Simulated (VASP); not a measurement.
A run of VASP 6.6.1 is set up as follows.

File INCAR:

```
PREC = Accurate
ENCUT = 600
EDIFF = 1E-8
ISMEAR = 0
SIGMA = 0.01
LREAL = F
LASPH = T
NELM = 60
ALGO = Normal
ISIF = 3
LWAVE = F
LCHARG = F
GGA = CA
NBANDS = 11
IBRION = 6
NFREE = 2
POTIM = 0.015
NSW = 1
```

The input KPOINTS:

```
regular mesh
0
Gamma
  12 12 12
```

File POSCAR:

```
C
1.0
    1.2179550667      0.7031866857      3.0343290203
   -1.2179550667      0.7031866857      3.0343290203
    0.0000000000     -1.4063733713      3.0343290203
C
2
Direct
    0.1664576416      0.1664576416      0.1664576416
    0.8335423584      0.8335423584      0.8335423584
```

Potentials or basis: VASP PAW LDA potentials, release 64 (C).

Command:

```sh
$ cat potpaw_LDA.64/C/POTCAR > POTCAR
$ mpirun -np 1 vasp_std > vasp.out
```

(1) Predict the Voigt bulk modulus.

(2) Estimate the highest phonon frequency at Γ.

## Answers

(1) 336 GPa.

(2) 1629 cm⁻¹.

Pressure term: the pressures along x, y and z are 5.8, 5.8 and 4.6 GPa, from OUTCAR's first "in kB" line. With IBRION = 6, VASP's tables follow a convention in which the nine constants of the upper-left block (C11, C12, …, C33) lack the cell's pressure, while stability, moduli and sound speeds follow from the slopes of stress against strain, which include it. So each of those nine had the mean of the pressures along its two axes added, and the others, such as C44, are unchanged. For a stress that isn't hydrostatic this is approximate, and the constants may still be off by about 1.2 GPa. That makes C11 1229 GPa in place of 1224, and the Voigt bulk modulus 336 GPa in place of 330.

Caveat: the cell is under stress, which shifts elastic constants.

Time and hardware: the LDA elastic-constant run behind this (2 atoms in its input) needed 13 min on one MPI rank of Intel Xeon Platinum 8488C (Sapphire Rapids). The host was shared, so the time is rough.
